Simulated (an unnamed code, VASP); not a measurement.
## Two plane-wave programs on Sr

Contents of INCAR:

```
PREC     = Accurate       # precision mode
ENCUT    = 520            # plane-wave cutoff, eV
EDIFF    = 1E-6           # SCF threshold, eV
ISMEAR   = 0              # smearing method
SIGMA    = 0.1            # smearing width, eV
LREAL    = False          # projectors in reciprocal space
LASPH    = True           # aspherical terms in the spheres
NELM     = 60             # most SCF steps
ALGO     = Fast           # electronic algorithm
ISIF     = 2              # what is computed and relaxed
LWAVE    = False          # write WAVECAR
LCHARG   = False          # write CHGCAR
GGA      = PE             # functional
NBANDS   = 17             # bands
```

The input KPOINTS:

```
regular mesh
0
Gamma
  10 10 10
```

POSCAR

```
Sr
1.0
   -3.7063582770      3.7063582770      2.0208764669
    3.7063582770     -3.7063582770      2.0208764669
    3.7063582770      3.7063582770     -2.0208764669
Sr
2
Direct
    0.7500000000      0.2500000000      0.5000000000
    0.0505887413      0.0000000000      0.0505887413
```

Input for the unnamed code:

```yaml
crystal:
  lattice:
    - [-3.706358277, 3.706358277, 2.0208764669]
    - [3.706358277, -3.706358277, 2.0208764669]
    - [3.706358277, 3.706358277, -2.0208764669]
  atoms:
    - { symbol: Sr, position: [0.75, 0.25, 0.5] }
    - { symbol: Sr, position: [0.0505887413, 0.0, 0.0505887413] }
basis:
  ecutwfc: 420
kpoints:
  mp_grid: { grid: [10, 10, 10] }
hamiltonian:
  xc: pbe
scf:
  occupations: { method: gaussian, width: 0.1 }
output:
  forces: true
  stress: true
  eigenvalues: true
  populations: true
```

Change from the starting cell: one atom moved.

Alike in both runs: task single point; functional PBE; k mesh 10 × 10 × 10; occupations gaussian, width 0.1 eV; no spin polarisation.

|  | VASP | unnamed code |
| --- | --- | --- |
| version | VASP 6.6.1 | unnamed code |
| potentials or method | VASP PAW PBE potentials, release 64 (Sr_sv) | scalar-relativistic, plane waves, PAW |
| plane-wave cutoff (eV) | 520 | 420 |
| valence electrons in the cell | 20 | 20 |

|  | VASP | unnamed code | unnamed code less VASP |
| --- | --- | --- | --- |
| gap on the k mesh at the Fermi level (eV) | none | none | - |
| pressure (GPa) | 0.2 | 0.2 | 0.00 |
| traceless stress, the component that is largest in VASP (GPa) | 0.90 | 0.90 | 0.000 |
| rms of the force components (eV/Å) | 0.453 | 0.453 | -0.0004 |

Atom by atom the forces differ by 0.000 eV/Å (rms over components). A gap of «none» marks a metal or a gap that the smearing closes. The functional is the same, so the differences come from potentials, cutoffs and numerics.

Run times:

|  | unnamed code | VASP |
| --- | --- | --- |
| wall time | 50 s | not given |
| run on | 1 thread | 1 core |
| processor | not recorded | Intel Xeon Platinum 8259CL (Skylake/Cascade Lake) |
| launch command | `dft run input.yaml --threads 1 --pin off --max-ram 1331MiB --backend cpu --events-out ev --progress --plain --runs-dir out` | `mpirun -np 1 vasp_std > vasp.out` |

Each time is that of a single run on a shared host, so it is rough. A time includes anything else that the run computed. The unnamed code was a development build.
